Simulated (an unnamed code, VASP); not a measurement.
## Fe in VASP and in the unnamed code

```xyz
3
Lattice="4.2476 0.0000 0.0000 -2.1238 3.6786 0.0000 0.0000 0.0000 2.4101" Properties=species:S:1:pos:R:3 pbc="T T T"
Fe    4.2476    0.0000    0.0000
Fe    0.0000    2.4524    1.2051
Fe    2.1238    1.2262    1.2051
```

Alike in both runs: functional BLYP; k mesh 9 × 9 × 13; occupations fermi-dirac, width 0.05 eV; collinear spin.

The unnamed code relaxed the structure, and its values are those at the end. VASP's run is a single point on that final structure, the one shown.

|  | VASP | unnamed code |
| --- | --- | --- |
| version | VASP 6.6.1 | unnamed code |
| potentials or method | VASP PAW PBE potentials, release 64 (Fe) | plane waves (420 eV) with PAW, scalar-relativistic |
| plane-wave cutoff (eV) | 520 | 420 |
| valence electrons in the cell | 24 | 48 |

VASP gave:

```
pressure (GPa)                                                : 0.1
net moment per atom (μB)                                      : 2.52
size of the moment on the site where the two differ most (μB) : 2.61
```

Which values does the unnamed code return?

Pressure (GPa): 0.0; net moment per atom (μB): 2.52; size of the moment on the site where the two differ most (μB): 2.63.

VASP's potentials were made for PBE, not for BLYP. Site moments also hang on the region over which each program counts them. VASP's potentials hold 24 valence electrons a cell and the unnamed code's 48, so a difference there can come from the potentials and not from the codes.

Time and hardware:

|  | VASP | unnamed code |
| --- | --- | --- |
| wall time | not given | 66 s |
| run on | 1 core | 2 threads |
| processor | Intel Xeon 8259CL | Arm Neoverse V1 |
| launch command | `mpirun -np 1 vasp_std > vasp.out` | not recorded |

Each time is that of a single run on a shared host, so it is rough. The unnamed code's time covers its whole relaxation, of 8 steps. The unnamed code was a development build. These times show the scale of the cost.
